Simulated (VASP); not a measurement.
Write the native input for VASP 6.6.1 that does the following.

```yaml
Task: single point
Functional: PBE
Potentials_or_basis: VASP PAW PBE potentials, release 64 (Sn_d, O, S)
Cutoff: 520 eV
k_mesh: 12 × 12 × 1
Occupations: fermi-dirac, width 0.02 eV
Spin: no spin polarisation
Dipole_correction: yes
Further_INCAR_settings: ALGO = Normal; EDIFF = 1e-06; NBANDS = 20
```

The structure of SnSO lies in POSCAR:

```
SnSO
1.0
    3.3606340643      0.0000000000      0.0000000000
   -1.6803170322      2.9103944725      0.0000000000
    0.0000000000      0.0000000000     29.5065667984
Sn O S
1 1 1
Direct
    0.3333333333      0.6666666667      0.3118129450
    0.6666666667      0.3333333333      0.3493563419
    0.6666666667      0.3333333333      0.2538812571
```

The input as run:

INCAR

```
ALGO = Normal
DIPOL = 0.5 0.5 0.305
EDIFF = 1E-6
ENCUT = 520
GGA = PE
IDIPOL = 3
ISIF = 2
ISMEAR = -1
LASPH = T
LCHARG = F
LDIPOL = T
LREAL = F
LWAVE = F
NBANDS = 20
NELM = 80
PREC = Accurate
SIGMA = 0.02
```

KPOINTS

```
k-points
0
Gamma
  12 12 1
```

Potentials or basis: VASP PAW PBE potentials, release 64 (Sn_d, O, S).

Run with:

```bash
$ cat potpaw_PBE.64/Sn_d/POTCAR potpaw_PBE.64/O/POTCAR potpaw_PBE.64/S/POTCAR > POTCAR
$ mpirun -np 1 vasp_std > vasp.out
```

It gave:

```
Largest force          : 0.038 eV/Å
Band gap on the k mesh : zero (bands 13 and 14 overlap by 0.03 eV)
```

Caveat: spin-orbit coupling is left out, which moves the levels of the heavy elements.

Run time: 3.2 min on 1 thread of AMD EPYC 9755 128-Core Processor (shared host), peak memory 0.44 GiB.
